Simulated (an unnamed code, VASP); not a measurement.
Given: the input of a run of the unnamed code on FePt.

File input.yaml:

```yaml
crystal:
  lattice:
    - [2.7235, 0.0, 0.0]
    - [0.0, 2.7235, 0.0]
    - [0.0, 0.0, 3.72]
  atoms:
    - { symbol: Pt, position: [0.5, 0.5, 0.5] }
    - { symbol: Fe, position: [0.0, 0.0, 0.0], spin: 3.0 }
hamiltonian:
  xc: { exchange: pbesol, correlation: pbesol, exx: { coeff: 0.25 } }
  pseudopotentials: { kind: paw }
magnetization:
  spin_polarized: true
kpoints:
  mp_grid: { grid: [5, 5, 4] }
scf:
  occupations: { method: fermi_dirac, width: 0.05 }
output:
  forces: true
  stress: true
  eigenvalues: true
```

Potentials or basis: unnamed-code PAW.

The run is started by

```sh
$ dft run input.yaml --threads 2 --pin off --max-ram 5632MiB --backend cpu --events-out ev --progress --plain --runs-dir out
```

Question: Translate it to VASP 6.6.1. Potentials there: VASP PAW PBE potentials, release 64 (Pt, Fe).

Answer: As run (the cutoff follows the program's own potentials):

Contents of POSCAR:

```
FePt
1.0
    2.7235000000      0.0000000000      0.0000000000
    0.0000000000      2.7235000000      0.0000000000
    0.0000000000      0.0000000000      3.7200000000
Pt Fe
1 1
Direct
    0.5000000000      0.5000000000      0.5000000000
    0.0000000000      0.0000000000      0.0000000000
```

Contents of INCAR.step1:

```
PREC = Accurate
ENCUT = 520
EDIFF = 1E-5
ISMEAR = -1
SIGMA = 0.05
LREAL = F
LASPH = T
NELM = 150
ALGO = Normal
ISIF = 2
LWAVE = T
LCHARG = F
ISPIN = 2
MAGMOM = 0 3
LORBIT = 11
LMAXMIX = 4
NBANDS = 20
GGA = PE
```

The input INCAR.step2:

```
PREC = Accurate
ENCUT = 520
EDIFF = 1E-6
ISMEAR = -1
SIGMA = 0.05
LREAL = F
LASPH = T
NELM = 150
ALGO = Normal
ISIF = 2
LWAVE = F
LCHARG = F
ISPIN = 2
MAGMOM = 0 3
LORBIT = 11
LMAXMIX = 4
GGA = PS
LHFCALC = T
AEXX = 0.25
PRECFOCK = Normal
NBANDS = 20
ISTART = 1
```

File KPOINTS:

```
regular mesh
0
Gamma
  5 5 4
```

Potentials or basis: VASP PAW PBE potentials, release 64 (Pt, Fe).

The run is started by

```bash
$ cat potpaw_PBE.64/Pt/POTCAR potpaw_PBE.64/Fe/POTCAR > POTCAR
$ cp INCAR.step1 INCAR
$ mpirun -np 1 vasp_std > vasp.out
$ cp INCAR.step2 INCAR
$ mpirun -np 1 vasp_std > vasp.out
```

Both were run:

|  | VASP | unnamed code | unnamed code less VASP |
| --- | --- | --- | --- |
| gap on the k mesh at the Fermi level (eV) | none | none | - |
| pressure (GPa) | -1.3 | -1.2 | +0.03 |
| traceless stress, the component that is largest in VASP (GPa) | -4.83 | -4.69 | +0.140 |
| net moment per atom (μB) | 1.91 | 1.91 | 0.000 |
| size of the moment on the site where the two differ most (μB) | 0.35 | 0.44 | +0.093 |

VASP's potentials were made for PBE, not for PBEsol-based global hybrid. Site moments also hang on the region over which each program counts them. A gap of «none» marks a metal or a gap that the smearing closes. The functional is the same, so the differences come from potentials, cutoffs and numerics. VASP's potentials hold 18 valence electrons a cell and the unnamed code's 34, so a difference there can come from the potentials and not from the codes.

The k mesh is coarse, so the values compare programs but aren't converged. Neither program's run includes spin-orbit coupling. Noted on the unnamed code's run: the magnetic or orbital state may not be the lowest.

Time and hardware:

|  | unnamed code | VASP |
| --- | --- | --- |
| wall time | 114 s | not given |
| run on | 2 threads | 1 core |
| processor | Intel Xeon at 2.5 GHz (Skylake/Cascade Lake) | AMD EPYC 7R43 (Zen 3) |
| launch command | `dft run input.yaml --threads 2 --pin off --max-ram 5632MiB --backend cpu --events-out ev --progress --plain --runs-dir out` | `mpirun -np 1 vasp_std > vasp.out` |

Each run was timed once on a host shared with other jobs, which can slow it. A run may also have computed things that aren't shown. The unnamed code was a development build.
